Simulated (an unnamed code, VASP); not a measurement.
## One calculation of Li, two programs

```
CELL_PARAMETERS angstrom
6.98000 0.00000 0.00000
0.00000 6.98000 0.00000
0.00000 0.00000 6.98000
ATOMIC_POSITIONS crystal
Li 0.94230 0.88113 0.93237
Li 0.48372 0.99110 0.01281
Li 0.98301 0.49562 0.00801
Li 0.00623 0.02242 0.52133
Li 0.30720 0.35642 0.28165
Li 0.52898 0.52960 0.99341
Li 0.45846 0.03143 0.48981
Li 0.73558 0.23730 0.25217
Li 0.98169 0.49011 0.52083
Li 0.24098 0.74743 0.27297
Li 0.25112 0.25651 0.77863
Li 0.53657 0.47386 0.54362
Li 0.74535 0.76081 0.27459
Li 0.75018 0.22198 0.78712
Li 0.25790 0.73296 0.73803
Li 0.69466 0.77926 0.69306
Li 0.09768 0.11200 0.14006
```

Alike in both runs: functional PBE; dispersion D3(BJ); k mesh 3 × 3 × 3; occupations gaussian, width 0.05 eV; no spin polarisation.

The unnamed code relaxed the structure, and its values are those at the end. VASP's run is a single point on that final structure, the one shown.

|  | VASP | unnamed code |
| --- | --- | --- |
| version | VASP 6.6.1 | unnamed code |
| potentials or method | VASP PAW PBE potentials, release 64 (Li_sv) | scalar-relativistic, plane waves, PAW |
| plane-wave cutoff (eV) | 520 | 420 |
| valence electrons in the cell | 51 | 51 |

|  | VASP | unnamed code | unnamed code less VASP |
| --- | --- | --- | --- |
| rms of the force components (eV/Å) | 0.005 | 0.004 | -0.0006 |

Noted on VASP's run: the cutoff is under 1.25 times that of the potentials, so the pressure is a little rough.

Time and hardware:

|  | unnamed code | VASP |
| --- | --- | --- |
| wall time | 71 s | not given |
| run on | 2 threads | 1 core |
| processor | Arm Neoverse V2 | AMD EPYC 7571 |
| launch command | `dft run input.yaml --threads 2 --pin off --max-ram 5120MiB --backend cpu --events-out ev --progress --plain --runs-dir out` | `mpirun -np 1 vasp_std > vasp.out` |

Each run was timed once on a shared host, so it is rough. The unnamed code's time covers its whole relaxation, of 15 steps. The unnamed code was a development build.
